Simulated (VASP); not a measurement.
# TiH: single point with PBEsol

Crystal: TiH.

```xyz
4
Lattice="2.8647 0.0000 0.0000 -1.4323 2.4809 0.0000 0.0000 0.0000 5.1162" Properties=species:S:1:pos:R:3 pbc="T T T"
Ti    0.0000    0.0000    0.0000
Ti    0.0000    0.0000    2.5581
H     1.4323    0.8270    3.8371
H     0.0000    1.6539    1.2790
```

```yaml
Program: VASP 6.6.1
Task: single point
Functional: PBEsol
Potentials_or_basis: VASP PAW PBE potentials, release 64 (Ti_sv, H)
Cutoff: 500 eV
k_mesh: 5 × 5 × 3
Occupations: methfessel-paxton, width 0.1 eV
Spin: no spin polarisation
```

The pressure is -0.2 GPa. The band gap on the k mesh is zero (bands 13 and 14 overlap by 0.99 eV).

Levels at points of the mesh, in eV from the Fermi level:
```tsv
k point	band 9	band 10	band 11	band 12	band 13	band 14	band 15	band 16	band 17	band 18
(0.00, 0.00, 0.00)	-9.51	-5.53	-2.61	-1.52	0.47	0.47	1.30	1.30	1.50	1.50
```

Wall time 14 s on 1 thread of Intel Xeon 8481C, on a shared host, peak memory 0.15 GiB.

Caveat: the k points lie up to 0.51 Å⁻¹ apart, too coarse for converged energies and pressures of a metal; the PAW data sets were made with another functional, which shifts forces and pressure a little.
